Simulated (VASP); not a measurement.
# FeSi (P2_13) in VASP: further runs

Runs on FeSi. Level: r2SCAN. Tasks: single point.

All numbers are computed with VASP 6.6.1; they aren't measurements. Logs are shortened: lines on timing, memory, paths and dates and some standing lists are left out, and cuts for length are marked.

## 1. The cell of the first run

Symmetry: P2_13, No. 198, cubic system. Conventional cell: a = 4.447 Å, b = 4.447 Å, c = 4.447 Å, α = 90.00°, β = 90.00°, γ = 90.00°. Within 3.0 Å of Fe (site symmetry 3) lie 7 Si at 2.27 to 2.51 Å and 6 Fe at 2.73 Å. Si (site symmetry 3) has 7 Fe at 2.27 to 2.51 Å and 6 Si at 2.76 Å within 3.0 Å.

## 2. Single point, r2SCAN (10.99 Å³/atom)

File POSCAR:

```
FeSi
1.0
    4.4466830789      0.0000000000      0.0000000000
    0.0000000000      4.4466830789      0.0000000000
    0.0000000000      0.0000000000      4.4466830789
Fe Si
4 4
Direct
    0.1353743542      0.1353743542      0.1353743542
    0.3646256458      0.8646256458      0.6353743542
    0.6353743542      0.3646256458      0.8646256458
    0.8646256458      0.6353743542      0.3646256458
    0.8405074469      0.8405074469      0.8405074469
    0.6594925531      0.1594925531      0.3405074469
    0.3405074469      0.6594925531      0.1594925531
    0.1594925531      0.3405074469      0.6594925531
```

File INCAR.step1:

```
SYSTEM = FeSi
PREC = Accurate
ENCUT = 520
ISMEAR = 0
SIGMA = 0.02
LREAL = .False.
LASPH = .True.
NELM = 80
NBANDS = 34
GGA = PE
ALGO = Normal
EDIFF = 1E-4
LWAVE = .True.
LCHARG = .False.
```

File INCAR.step2:

```
SYSTEM = FeSi
PREC = Accurate
ENCUT = 520
EDIFF = 1E-6
ISMEAR = 0
SIGMA = 0.02
LREAL = .False.
LASPH = .True.
NELM = 80
ALGO = Normal
ISIF = 2
LWAVE = .False.
LCHARG = .False.
METAGGA = R2SCAN
LMIXTAU = .True.
NBANDS = 34
ISTART = 1
```

File KPOINTS:

```
regular mesh
0
Gamma
  8 8 8
  0 0 0
```

Potentials or basis: VASP PAW PBE potentials, release 64 (Fe, Si).

Command:

```bash
> cat potpaw_PBE.64/Fe/POTCAR potpaw_PBE.64/Si/POTCAR > POTCAR
> cp INCAR.step1 INCAR
> mpirun -np 1 vasp_std > vasp.out
> cp INCAR.step2 INCAR
> mpirun -np 1 vasp_std > vasp.out
```

OUTCAR:

```text
SYSTEM = FeSi
   PREC = Accurate
   ENCUT = 520
   EDIFF = 1E-6
   ISMEAR = 0
   LREAL = .False.
   LASPH = .True.
   NELM = 80
   ISIF = 2
   METAGGA = R2SCAN
   ISTART = 1

 ion  position               nearest neighbor table
   1  0.135  0.135  0.135-   5 2.27   6 2.31   7 2.31   8 2.31   7 2.51   8 2.51   6 2.51   3 2.73
                             4 2.73   2 2.73   2 2.73   4 2.73   3 2.73
   2  0.365  0.865  0.635-   6 2.27   5 2.31   7 2.31   8 2.31   7 2.51   8 2.51   5 2.51   1 2.73
                             1 2.73   3 2.73   3 2.73   4 2.73   4 2.73
   3  0.635  0.365  0.865-   7 2.27   6 2.31   5 2.31   8 2.31   6 2.51   5 2.51   8 2.51   1 2.73
                             4 2.73   2 2.73   2 2.73   4 2.73   1 2.73
   4  0.865  0.635  0.365-   8 2.27   6 2.31   7 2.31   5 2.31   6 2.51   5 2.51   7 2.51   1 2.73
                             3 2.73   2 2.73   1 2.73   2 2.73   3 2.73
   5  0.841  0.841  0.841-   1 2.27   2 2.31   3 2.31   4 2.31   3 2.51   4 2.51   2 2.51   6 2.76
                             7 2.76   8 2.76   6 2.76   8 2.76   7 2.76
   6  0.659  0.159  0.341-   2 2.27   1 2.31   3 2.31   4 2.31   3 2.51   4 2.51   1 2.51   8 2.76
                             5 2.76   5 2.76   7 2.76   7 2.76   8 2.76
   7  0.341  0.659  0.159-   3 2.27   2 2.31   1 2.31   4 2.31   2 2.51   1 2.51   4 2.51   8 2.76
                             5 2.76   8 2.76   6 2.76   6 2.76   5 2.76
   8  0.159  0.341  0.659-   4 2.27   2 2.31   3 2.31   1 2.31   2 2.51   1 2.51   3 2.51   7 2.76
                             5 2.76   7 2.76   5 2.76   6 2.76   6 2.76

  LATTYP: Found a simple cubic cell.
 ALAT       =     4.4466830789

  Lattice vectors:

 A1 = (   4.4466830789,   0.0000000000,   0.0000000000)
 A2 = (   0.0000000000,   4.4466830789,   0.0000000000)
 A3 = (   0.0000000000,   0.0000000000,   4.4466830789)

Analysis of symmetry for initial positions (statically):
=====================================================================
 Subroutine PRICEL returns:
 Original cell was already a primitive cell.

 Routine SETGRP: Setting up the symmetry group for a
 simple cubic supercell.

 Subroutine GETGRP returns: Found 12 space group operations
 (whereof  3 operations were pure point group operations)
 out of a pool of 48 trial point group operations.

The static configuration has the point symmetry C_3 .
 The point group associated with its full space group is T   .

Analysis of symmetry for dynamics (positions and initial velocities):
=====================================================================
 Subroutine PRICEL returns:
 Original cell was already a primitive cell.

 Routine SETGRP: Setting up the symmetry group for a
 simple cubic supercell.

 Subroutine GETGRP returns: Found 12 space group operations
 (whereof  3 operations were pure point group operations)
 out of a pool of 48 trial point group operations.

The dynamic configuration has the point symmetry C_3 .
 The point group associated with its full space group is T   .

 Subroutine INISYM returns: Found 12 space group operations
 (whereof  3 operations are pure point group operations),
 and found     1 'primitive' translations

----------------------------------------------------------------------------------------

                                     Primitive cell

  volume of cell :      87.9242

  direct lattice vectors                    reciprocal lattice vectors
     4.446683079  0.000000000  0.000000000     0.224886726  0.000000000  0.000000000
     0.000000000  4.446683079  0.000000000     0.000000000  0.224886726  0.000000000
     0.000000000  0.000000000  4.446683079     0.000000000  0.000000000  0.224886726

  length of vectors
     4.446683079  4.446683079  4.446683079     0.224886726  0.224886726  0.224886726

  position of ions in fractional coordinates (direct lattice)
     0.135374354  0.135374354  0.135374354
     0.364625646  0.864625646  0.635374354
     0.635374354  0.364625646  0.864625646
     0.864625646  0.635374354  0.364625646
     0.840507447  0.840507447  0.840507447
     0.659492553  0.159492553  0.340507447
     0.340507447  0.659492553  0.159492553
     0.159492553  0.340507447  0.659492553

  ion indices of the primitive-cell ions
   primitive index   ion index
                 1           1
                 2           2
                 3           3
                 4           4
                 5           5
                 6           6
                 7           7
                 8           8

----------------------------------------------------------------------------------------

 KPOINTS: regular mesh

Automatic generation of k-mesh.
 Grid dimensions read from file:
 generate k-points for:    8    8    8

 Generating k-lattice:

  Cartesian coordinates                     Fractional coordinates (reciprocal lattice)
     0.028110841  0.000000000  0.000000000     0.125000000  0.000000000  0.000000000
[... 87 lines left out ...]
  ext. energy  EPLUGINS =         0.00000000
  ---------------------------------------------------
  free energy    TOTEN  =       -94.71426229 eV

  energy without entropy =      -94.71426229  energy(sigma->0) =      -94.71426229

 E-fermi :   9.7311     XC(G=0): -13.8131

 val. band max:        9.6095894130   @ k =   0.3750   0.0000   0.0000
 cond. band min:       9.9414712675   @ k =   0.3750   0.1250   0.0000
 fundamental gap:      0.3318818545
 Fermi energy:         9.7311329728

 k-point     1 :       0.0000    0.0000    0.0000
  band No.  band energies     occupation
      1      -4.3331      2.00000
      2       1.3521      2.00000
      3       1.3521      2.00000
      4       1.3521      2.00000
      5       4.2746      2.00000
      6       4.2746      2.00000
[... 26 lines left out ...]
     33      14.1335      0.00000
     34      14.1335      0.00000

 k-point     2 :       0.1250    0.0000    0.0000
  band No.  band energies     occupation
      1      -4.2105      2.00000
      2       0.5383      2.00000
      3       1.4250      2.00000
      4       1.9603      2.00000
      5       3.7737      2.00000
      6       4.3514      2.00000
[... 26 lines left out ...]
     33      14.2747      0.00000
     34      14.3905      0.00000

 k-point     3 :       0.2500    0.0000    0.0000
  band No.  band energies     occupation
      1      -3.8469      2.00000
      2      -0.4622      2.00000
      3       1.6389      2.00000
      4       2.4585      2.00000
      5       3.4797      2.00000
      6       4.5212      2.00000
[... 26 lines left out ...]
     33      14.5623      0.00000
     34      14.6197      0.00000

 k-point     4 :       0.3750    0.0000    0.0000
  band No.  band energies     occupation
      1      -3.2551      2.00000
      2      -1.5038      2.00000
      3       1.9757      2.00000
      4       2.6966      2.00000
      5       3.4427      2.00000
      6       4.4358      2.00000
[... 26 lines left out ...]
     33      14.8533      0.00000
     34      14.9350      0.00000

 k-point     5 :       0.5000    0.0000    0.0000
  band No.  band energies     occupation
      1      -2.4598      2.00000
      2      -2.4598      2.00000
      3       2.3875      2.00000
      4       2.3875      2.00000
      5       3.9063      2.00000
      6       3.9063      2.00000
[... 621 lines left out ...]
 k-point    22 :       0.1250    0.1250    0.1250
  band No.  band energies     occupation
      1      -3.9673      2.00000
      2       0.2795      2.00000
      3       0.9744      2.00000
      4       2.2465      2.00000
      5       3.7035      2.00000
      6       4.4659      2.00000
[... 26 lines left out ...]
     33      14.0895      0.00000
     34      14.6171      0.00000

 k-point    23 :       0.2500    0.1250    0.1250
  band No.  band energies     occupation
      1      -3.6077      2.00000
      2      -0.3594      2.00000
      3       1.0169      2.00000
      4       2.3802      2.00000
      5       3.4997      2.00000
      6       4.3055      2.00000
[... 26 lines left out ...]
     33      14.3920      0.00000
     34      14.6199      0.00000

 k-point    24 :       0.3750    0.1250    0.1250
  band No.  band energies     occupation
      1      -3.0236      2.00000
      2      -1.3152      2.00000
      3       1.3820      2.00000
      4       2.3806      2.00000
      5       3.2588      2.00000
      6       4.0607      2.00000
[... 26 lines left out ...]
     33      14.1422      0.00000
     34      14.8947      0.00000

 [... further k-points ...]

------------------------ aborting loop because EDIFF is reached ----------------------------------------

  FORCE on cell =-STRESS in cart. coord.  units (eV):
  Direction    XX          YY          ZZ          XY          YZ          ZX
  --------------------------------------------------------------------------------------
  -------------------------------------------------------------------------------------
  Total       -3.4856753     -3.4856753     -3.4856753      0.0000000      0.0000000      0.0000000
  in kB      -63.5168545    -63.5168545    -63.5168545      0.0000000      0.0000000      0.0000000
  external PRESSURE =     -63.5168545 kB  Pullay stress =       0.0000000 kB

 VOLUME and BASIS-vectors are now :
 -----------------------------------------------------------------------------
  energy-cutoff  :      520.00
  volume of cell :       87.92
      direct lattice vectors                 reciprocal lattice vectors
     4.446683079  0.000000000  0.000000000     0.224886726  0.000000000  0.000000000
     0.000000000  4.446683079  0.000000000     0.000000000  0.224886726  0.000000000
     0.000000000  0.000000000  4.446683079     0.000000000  0.000000000  0.224886726

 POSITION                                       TOTAL-FORCE (eV/Angst)
 -----------------------------------------------------------------------------------
      0.60197      0.60197      0.60197         0.018984      0.018984      0.018984
      1.62137      3.84472      2.82531        -0.018984     -0.018984      0.018984
      2.82531      1.62137      3.84472         0.018984     -0.018984     -0.018984
      3.84472      2.82531      1.62137        -0.018984      0.018984     -0.018984
      3.73747      3.73747      3.73747         0.001814      0.001814      0.001814
      2.93255      0.70921      1.51413        -0.001814     -0.001814      0.001814
      1.51413      2.93255      0.70921         0.001814     -0.001814     -0.001814
      0.70921      1.51413      2.93255        -0.001814      0.001814     -0.001814
 -----------------------------------------------------------------------------------
    total drift:                               -0.000001     -0.000001     -0.000000

  FREE ENERGIE OF THE ION-ELECTRON SYSTEM (eV)
  ---------------------------------------------------
  free  energy   TOTEN  =       -94.7142622932 eV

  energy  without entropy=      -94.7142622932  energy(sigma->0) =      -94.71426229
```

Wall time 6.4 min (1 thread of Intel Xeon Platinum 8259CL at 2.50GHz (Skylake/Cascade Lake), shared host); peak memory 0.28 GiB.

What came out:

| Quantity | Value |
| --- | --- |
| Free energy | -94.7143 eV |
| Pressure | -6.4 GPa |
| Largest force | 0.033 eV/Å |
| Band gap on the k mesh | 0.33 eV (least direct gap 0.34 eV) |

Forces in eV/Å, atoms in the order of the input:
```
Fe   0.019  0.019  0.019
Fe  -0.019 -0.019  0.019
Fe   0.019 -0.019 -0.019
Fe  -0.019  0.019 -0.019
Si   0.002  0.002  0.002
Si  -0.002 -0.002  0.002
Si   0.002 -0.002 -0.002
Si  -0.002  0.002 -0.002
```

Caveat: the cell stands under tension; the PAW data sets were made with another functional, which shifts forces and pressure a little. A k mesh can miss the band edges.

## 3. Single point, r2SCAN (11.31 Å³/atom)

This run uses another cell than the first one, of 11.31 Å³/atom.

File POSCAR:

```
FeSi
1.0
    4.4894422700      0.0000000000      0.0000000000
    0.0000000000      4.4894422700      0.0000000000
    0.0000000000      0.0000000000      4.4894422700
Fe Si
4 4
Direct
    0.1339365883      0.1339365883      0.1339365883
    0.3660634117      0.8660634117      0.6339365883
    0.6339365883      0.3660634117      0.8660634117
    0.8660634117      0.6339365883      0.3660634117
    0.8398348575      0.8398348575      0.8398348575
    0.6601651425      0.1601651425      0.3398348575
    0.3398348575      0.6601651425      0.1601651425
    0.1601651425      0.3398348575      0.6601651425
```

File INCAR.step1:

```
PREC = Accurate ; ENCUT = 520
ISMEAR = 0 ; SIGMA = 0.02
LREAL = False ; LASPH = True
NELM = 100 ; NBANDS = 34
GGA = PE ; ALGO = Normal
EDIFF = 1E-4 ; LWAVE = True
LCHARG = False
```

File INCAR.step2:

```
PREC = Accurate ; ENCUT = 520
EDIFF = 1E-6 ; ISMEAR = 0
SIGMA = 0.02 ; LREAL = False
LASPH = True ; NELM = 100
ALGO = Normal ; ISIF = 2
LWAVE = False ; LCHARG = False
METAGGA = R2SCAN ; LMIXTAU = True
NBANDS = 34 ; ISTART = 1
```

File KPOINTS:

```
regular mesh
0
Gamma
  8 8 8
```

Potentials or basis: VASP PAW PBE potentials, release 64 (Fe, Si).

Command:

```bash
> cat potpaw_PBE.64/Fe/POTCAR potpaw_PBE.64/Si/POTCAR > POTCAR
> cp INCAR.step1 INCAR
> mpirun -np 1 vasp_std > vasp.out
> cp INCAR.step2 INCAR
> mpirun -np 1 vasp_std > vasp.out
```

Run time: 6.9 min. Hardware: 1 thread of Intel Xeon Platinum 8259CL at 2.50GHz (Skylake/Cascade Lake), shared host; peak memory 0.28 GiB.

Results (log left out):

| Item | Value |
| --- | --- |
| Free energy | -94.5649 eV |
| Pressure | -12.0 GPa |
| Largest force | 0.030 eV/Å |
| Band gap on the k mesh | 0.34 eV |

Forces in eV/Å, atoms in the order of the input:
```
Fe   0.017  0.017  0.017
Fe  -0.017 -0.017  0.017
Fe   0.017 -0.017 -0.017
Fe  -0.017  0.017 -0.017
Si   0.001  0.001  0.001
Si  -0.001 -0.001  0.001
Si   0.001 -0.001 -0.001
Si  -0.001  0.001 -0.001
```

Levels at points of the mesh, in eV from the valence-band top:
| k point | band 21 | band 22 | band 23 | band 24 | band 25 | band 26 | band 27 | band 28 |
| --- | --- | --- | --- | --- | --- | --- | --- | --- |
| (0.00, 0.00, 0.00) | -0.35 | -0.35 | -0.09 | -0.09 | 0.80 | 0.80 | 0.80 | 3.13 |
| (0.50, 0.00, 0.00) | -0.44 | -0.44 | -0.05 | -0.05 | 0.38 | 0.38 | 1.86 | 1.86 |
| (0.50, 0.50, 0.00) | -1.02 | -1.02 | -0.40 | -0.40 | 0.78 | 0.78 | 1.46 | 1.46 |
| (0.50, 0.50, 0.50) | -0.71 | -0.71 | -0.71 | -0.71 | 0.71 | 0.71 | 0.71 | 0.71 |

Caveat: the cell stands under tension; the PAW data sets were made with another functional, which shifts forces and pressure a little.

## 4. Single point, r2SCAN (11.74 Å³/atom)

This run uses another cell than the first one, of 11.74 Å³/atom.

File POSCAR:

```
FeSi
1.0
    4.5452174423      0.0000000000      0.0000000000
    0.0000000000      4.5452174423      0.0000000000
    0.0000000000      0.0000000000      4.5452174423
Fe Si
4 4
Direct
    0.1317749216      0.1317749216      0.1317749216
    0.3682250784      0.8682250784      0.6317749216
    0.6317749216      0.3682250784      0.8682250784
    0.8682250784      0.6317749216      0.3682250784
    0.8388127190      0.8388127190      0.8388127190
    0.6611872810      0.1611872810      0.3388127190
    0.3388127190      0.6611872810      0.1611872810
    0.1611872810      0.3388127190      0.6611872810
```

File INCAR.step1:

```
SYSTEM = FeSi
PREC = Accurate ; ENCUT = 520
ISMEAR = 0 ; SIGMA = 0.02
LREAL = .FALSE. ; LASPH = .TRUE.
NELM = 100 ; NBANDS = 34
GGA = PE ; ALGO = Normal
EDIFF = 1E-4 ; LWAVE = .TRUE.
LCHARG = .FALSE.
```

File INCAR.step2:

```
SYSTEM = FeSi
PREC = Accurate ; ENCUT = 520
EDIFF = 1E-6 ; ISMEAR = 0
SIGMA = 0.02 ; LREAL = .FALSE.
LASPH = .TRUE. ; NELM = 100
ALGO = Normal ; ISIF = 2
LWAVE = .FALSE. ; LCHARG = .FALSE.
METAGGA = R2SCAN ; LMIXTAU = .TRUE.
NBANDS = 34 ; ISTART = 1
```

File KPOINTS:

```
Automatic mesh
0
G
  8 8 8
  0 0 0
```

Command:

```bash
> cat potpaw_PBE.64/Fe/POTCAR potpaw_PBE.64/Si/POTCAR > POTCAR
> cp INCAR.step1 INCAR
> mpirun -np 1 vasp_std > vasp.out
> cp INCAR.step2 INCAR
> mpirun -np 1 vasp_std > vasp.out
```

Run time: 6.6 min. Hardware: 1 thread of Intel Xeon Platinum 8259CL at 2.50GHz (Skylake/Cascade Lake), shared host; peak memory 0.29 GiB.

It converged, with:

| Quantity | Value |
| --- | --- |
| Free energy | -94.2398 eV |
| Pressure | -18.1 GPa |
| Largest force | 0.026 eV/Å |
| Band gap on the k mesh | 0.34 eV |

Forces in eV/Å, atoms in the order of the input:
```
Fe   0.015  0.015  0.015
Fe  -0.015 -0.015  0.015
Fe   0.015 -0.015 -0.015
Fe  -0.015  0.015 -0.015
Si   0.002  0.002  0.002
Si  -0.002 -0.002  0.002
Si   0.002 -0.002 -0.002
Si  -0.002  0.002 -0.002
```

Levels at points of the mesh, in eV from the valence-band top:
```csv
k point,band 21,band 22,band 23,band 24,band 25,band 26,band 27,band 28
"(0.00, 0.00, 0.00)",-0.33,-0.33,-0.08,-0.08,0.77,0.77,0.77,2.97
"(0.50, 0.00, 0.00)",-0.41,-0.41,-0.05,-0.05,0.38,0.38,1.81,1.81
"(0.50, 0.50, 0.00)",-0.96,-0.96,-0.38,-0.38,0.76,0.76,1.41,1.41
"(0.50, 0.50, 0.50)",-0.67,-0.67,-0.67,-0.67,0.69,0.69,0.69,0.69
```

Caveat: the cell stands under tension; the PAW data sets were made with another functional, which shifts forces and pressure a little.

## 5. Summary

```csv
cell,gap on the mesh (eV),pressure (GPa),largest force (eV/Å)
"a = 4.447 Å, 8 atoms, atomic positions A",0.33,-6.4,0.03
"a = 4.489 Å, 8 atoms, atomic positions B",0.34,-12.0,0.03
"a = 4.545 Å, 8 atoms, atomic positions C",0.34,-18.1,0.03
```

Alike in all rows: task single point; level r2SCAN; potentials or basis VASP PAW PBE potentials, release 64 (Fe, Si); no spin polarisation; k mesh 8 × 8 × 8; cutoff (eV) 520; smearing gaussian 0.02 eV.

Caveats: the cell stands under tension; the PAW data sets were made with another functional, which shifts forces and pressure a little.

Absolute energies hang on the potentials; compare differences alone.
